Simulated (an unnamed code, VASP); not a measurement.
## Hf4C: VASP beside the unnamed code

```
Hf C
1.0
     6.02591    0.00000    0.00000
    -3.01296    5.21859    0.00000
     0.00000    0.00000    4.09644
Hf C
4 1
Direct
  0.50000 0.00000 0.00000
  0.00000 0.50000 0.00000
  0.50000 0.50000 0.00000
  0.00000 0.00000 0.00000
  0.00000 0.00000 0.50000
```

Alike in both runs: functional PBE; k mesh 6 × 6 × 10; occupations gaussian, width 0.1 eV; no spin polarisation.

The unnamed code relaxed the structure, and its values are those at the end. VASP's run is a single point on that final structure, the one shown.

|  | VASP | unnamed code |
| --- | --- | --- |
| version | VASP 6.6.1 | unnamed code |
| potentials or method | VASP PAW PBE potentials, release 64 (Hf_pv, C) | scalar-relativistic, plane waves, PAW |
| plane-wave cutoff (eV) | 520 | 420 |
| valence electrons in the cell | 44 | 108 |

The unnamed code gave:

```
gap on the k mesh at the Fermi level (eV) : none
pressure (GPa)                            : 0.0
```

What did VASP give for the same quantities?

gap on the k mesh at the Fermi level (eV): none; pressure (GPa): -0.1.

A gap of «none» marks a metal or a gap that the smearing closes. VASP's potentials hold 44 valence electrons a cell and the unnamed code's 108, so a difference there can come from the potentials and not from the codes.

Spin-orbit coupling is off throughout.

How long it took:

- unnamed code: 217 s of wall time on 1 thread of an Intel Xeon at 2.5 GHz (Skylake/Cascade Lake), started by `dft run input.yaml --threads 1 --pin off --max-ram 2560MiB --backend cpu --events-out ev --progress --plain --runs-dir out`.

Each time is that of a single run on a host shared with other jobs, which can slow it. The unnamed code's time covers its whole relaxation, of 4 steps. The unnamed code was a development build.
